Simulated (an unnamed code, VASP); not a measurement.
Zr2C in VASP and in the unnamed code

Contents of INCAR:

```
ALGO = Normal
EDIFF = 1E-6
EDIFFG = -0.01
ENCUT = 600
GGA = PS
GGA_COMPAT = F
IBRION = 2
ISIF = 3
ISMEAR = -1
LASPH = T
LCHARG = F
LMAXMIX = 4
LNONCOLLINEAR = T
LORBIT = 11
LORBMOM = T
LREAL = F
LSORBIT = T
LWAVE = F
MAGMOM = 0 0 0 0 0 0 0 0 0
NELM = 150
NSW = 60
PREC = Accurate
SIGMA = 0.05
```

The input KPOINTS:

```
k-points
0
Gamma
  5 5 7
```

Contents of POSCAR:

```
Zr2C
1.0
    4.5413600000      0.0000000000      0.0000000000
   -2.2706800000      3.9329300000      0.0000000000
    0.0000000000      0.0000000000      2.7564600000
Zr C
2 1
Direct
    0.3333300000      0.6666700000      0.0000000000
    0.6666700000      0.3333300000      0.0000000000
    0.0000000000      0.0000000000      0.5000000000
```

Contents of input.yaml:

```yaml
crystal:
  lattice:
    - [4.54136, 0.0, 0.0]
    - [-2.27068, 3.93293, 0.0]
    - [0.0, 0.0, 2.75646]
  atoms:
    - { symbol: Zr, position: [0.33333, 0.66667, 0.0] }
    - { symbol: Zr, position: [0.66667, 0.33333, 0.0] }
    - { symbol: C, position: [0.0, 0.0, 0.5] }
hamiltonian:
  xc: pbesol
  pseudopotentials: { kind: paw_fr }
magnetization:
  noncollinear: true
  spin_orbit: true
kpoints:
  mp_grid: { grid: [5, 5, 7] }
scf:
  occupations: { method: fermi_dirac, width: 0.05 }
output:
  forces: true
  stress: true
  eigenvalues: true
  write_density: true
  write_potential: true
  elf: true
  volumetric_format: npy
relax:
  f_tol: 0.01
  max_steps: 40
  cell: { stress_tol: 0.05 }
```

Alike in both runs: task relaxation of cell and atoms; functional PBEsol; k mesh 5 × 5 × 7; occupations fermi-dirac, width 0.05 eV; non-collinear spin, spin-orbit coupling.

```csv
,VASP,unnamed code
version,VASP 6.6.1,unnamed code
potentials or method,"VASP PAW PBE potentials, release 64 (Zr_sv, C)",unnamed-code PAW
plane-wave cutoff (eV),600,420
valence electrons in the cell,28,28
```

The unnamed code gave:

- relaxed volume (Å³/atom): 15.66
- relaxed length of the cell vector where the two differ most in proportion (Å): 4.459

Which values does VASP return?

Relaxed volume (Å³/atom): 15.70; relaxed length of the cell vector where the two differ most in proportion (Å): 4.464.

VASP's potentials were made for PBE, not for PBEsol.

Noted on the unnamed code's run: the plane-wave basis is chosen anew once the cell has moved, so the energies of steps on either side of that aren't comparable.

Run times:

|  | VASP | unnamed code |
| --- | --- | --- |
| wall time | not given | 37 s |
| run on | 1 core | 2 threads |
| processor | Intel Xeon 8259CL | Intel Xeon at 2.7 GHz |
| launch command | `mpirun -np 1 vasp_ncl > vasp.out` | `dft run input.yaml --threads 2 --pin off --max-ram 5632MiB --backend cpu --events-out ev --progress --plain --runs-dir out` |

Each run was timed once on a shared host, so it is rough. The unnamed code's time covers its whole relaxation, of 6 steps. The unnamed code was a development build. These times show the scale of the cost.
